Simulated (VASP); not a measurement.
Crystal: PbS.

```
CELL_PARAMETERS angstrom
4.08970 0.00000 0.00000
-2.04485 3.54178 0.00000
0.00000 0.00000 3.78817
ATOMIC_POSITIONS crystal
Pb 0.00000 0.00000 0.00000
S 0.66667 0.33333 0.50000
```

Base run:

```yaml
Program: VASP 6.6.1
Functional: PBEsol
Potentials_or_basis: VASP PAW PBE potentials, release 64 (Pb_d, S)
Cutoff: 500 eV
k_mesh: 5 × 5 × 5
Occupations: gaussian, width 0.01 eV
Spin: no spin polarisation
```

Its results: band gap on the k mesh 0.91 eV (least direct gap 2.09 eV); pressure -2.8 GPa.

Problem. The run is repeated on the same cell with these changes: k mesh from 5 × 5 × 5 to 3 × 3 × 3. What comes out?

Solution. Band gap on the k mesh 0.61 eV (least direct gap 1.66 eV); pressure -3.3 GPa.

Caveats: some runs use coarse meshes; the PAW data sets were made with another functional, which shifts forces and pressure a little; spin-orbit coupling is left out, which moves the levels of the heavy elements.

A k mesh can miss the band edges.

Of two timed runs behind this (PBEsol single point; inputs of 2 atoms), the shorter needed 4.9 s of wall time and the longer 9.3 s, on one MPI rank of Intel Xeon Platinum 8488C (Sapphire Rapids). Launch command: `mpirun -np 1 vasp_std > vasp.out`. The hosts were shared with other jobs, which can slow a run.
